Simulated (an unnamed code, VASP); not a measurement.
## TiAl: VASP beside the unnamed code

The input INCAR:

```
SYSTEM = TiAl
ALGO = Fast
EDIFF = 1E-6
ENCUT = 520
GGA = PS
ISIF = 2
ISMEAR = 0
LASPH = .TRUE.
LCHARG = .TRUE.
LELF = .TRUE.
LREAL = .FALSE.
LVHAR = .TRUE.
LWAVE = .FALSE.
NBANDS = 23
NELM = 80
PREC = Accurate
SIGMA = 0.15
```

Contents of KPOINTS:

```
k-points
0
G
  20 14 14
  0 0 0
```

Contents of POSCAR:

```
TiAl
1.0
   -3.1564740774      0.0000000000      0.0000000000
    0.0000000000      3.1564740774      3.1564740774
    0.0000000000      3.1564740774     -3.1564740774
Ti Al
2 2
Direct
    1.0000000000     -0.0022322266      0.0022322266
    1.0000000000      0.4977677734      0.5022322266
    0.5000000000      0.5039601149     -0.0039601149
    0.5000000000      0.0039601149      0.4960398851
```

Input for the unnamed code:

```yaml
crystal:
  lattice:
    - [-3.1564740774, 0.0, 0.0]
    - [0.0, 3.1564740774, 3.1564740774]
    - [0.0, 3.1564740774, -3.1564740774]
  atoms:
    - { symbol: Ti, position: [1.0, -0.0022322266, 0.0022322266] }
    - { symbol: Ti, position: [1.0, 0.4977677734, 0.5022322266] }
    - { symbol: Al, position: [0.5, 0.5039601149, -0.0039601149] }
    - { symbol: Al, position: [0.5, 0.0039601149, 0.4960398851] }
basis:
  ecutwfc: 420
kpoints:
  mp_grid: { grid: [20, 14, 14] }
hamiltonian:
  xc: pbesol
scf:
  occupations: { method: gaussian, width: 0.15 }
output:
  forces: true
  stress: true
  eigenvalues: true
  write_density: true
  write_potential: true
  elf: true
  volumetric_format: npy
```

Change from the starting cell: mode 8 (322.6 1/cm) frozen in, largest displacement +0.025 Å.

Alike in both runs: task single point; functional PBEsol; k mesh 20 × 14 × 14; occupations gaussian, width 0.15 eV; no spin polarisation.

|  | VASP | unnamed code |
| --- | --- | --- |
| version | VASP 6.6.1 | unnamed code |
| potentials or method | VASP PAW PBE potentials, release 64 (Ti_sv, Al) | scalar-relativistic, plane waves, PAW |
| plane-wave cutoff (eV) | 520 | 420 |
| valence electrons in the cell | 30 | 30 |

The unnamed code gave:

```
gap on the k mesh at the Fermi level (eV)                     : none
pressure (GPa)                                                : 0.1
traceless stress, the component that is largest in VASP (GPa) : -0.05
rms of the force components (eV/Å)                            : 0.149
```

**Question.** Which values does VASP return?

**Answer.** gap on the k mesh at the Fermi level (eV): none; pressure (GPa): 0.2; traceless stress, the component that is largest in VASP (GPa): -0.05; rms of the force components (eV/Å): 0.149.

VASP's potentials were made for PBE, not for PBEsol. Atom by atom the forces differ by 0.000 eV/Å (rms over components). A gap of «none» marks a metal or a gap that the smearing closes. The functional is the same, so the differences come from potentials, cutoffs and numerics.

How long it took:

- unnamed code: 13 s of wall time on 2 threads of an AMD EPYC 9R45 (Zen 5), started by `dft run input.yaml --threads 2 --pin off --max-ram 5120MiB --backend cpu --events-out ev --progress --plain --runs-dir out`.

Each run was timed once on a shared host, so it is rough. A run may also have computed things that aren't shown. The unnamed code was a development build. These times show the scale of the cost.
